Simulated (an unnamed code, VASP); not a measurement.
Two plane-wave programs on LaAl2N3

```xyz
6
Lattice="-1.7551 1.7551 6.5007 1.7551 -1.7551 6.5007 1.7551 1.7551 -6.5007" Properties=species:S:1:pos:R:3 pbc="T T T"
La    0.0000    0.0000    0.0000
N     0.0000    0.0000   10.6152
N     0.0000    0.0000    2.3863
N     0.0000    0.0000    6.5007
Al    0.0000    0.0000    4.2696
Al    0.0000    0.0000    8.7318
```

Alike in both runs: task single point; functional PBE; k mesh 8 × 8 × 8; occupations fermi-dirac, width 0.02 eV; no spin polarisation.

|  | VASP | unnamed code |
| --- | --- | --- |
| version | VASP 6.6.1 | unnamed code |
| potentials or method | VASP PAW PBE potentials, release 64 (La, N, Al) | plane waves, PAW |
| plane-wave cutoff (eV) | 520 | 420 |
| valence electrons in the cell | 32 | 32 |

|  | VASP | unnamed code | unnamed code less VASP |
| --- | --- | --- | --- |
| pressure (GPa) | -4.6 | -4.4 | +0.20 |
| rms of the force components (eV/Å) | 0.065 | 0.070 | +0.0055 |

With one functional, cell and mesh, what is left measures potentials, basis and numerics.

Spin-orbit coupling is off throughout.

Cost of the runs:

- unnamed code: 2.6 s of wall time on 2 threads of an Arm Neoverse V2, started by `dft run input.yaml --threads 2 --pin off --max-ram 3686MiB --backend cpu --events-out ev --progress --plain --runs-dir out`.

Each run was timed once on a shared host, so it is rough. A run may also have computed things that aren't shown. The unnamed code was a development build. These times show the scale of the cost.
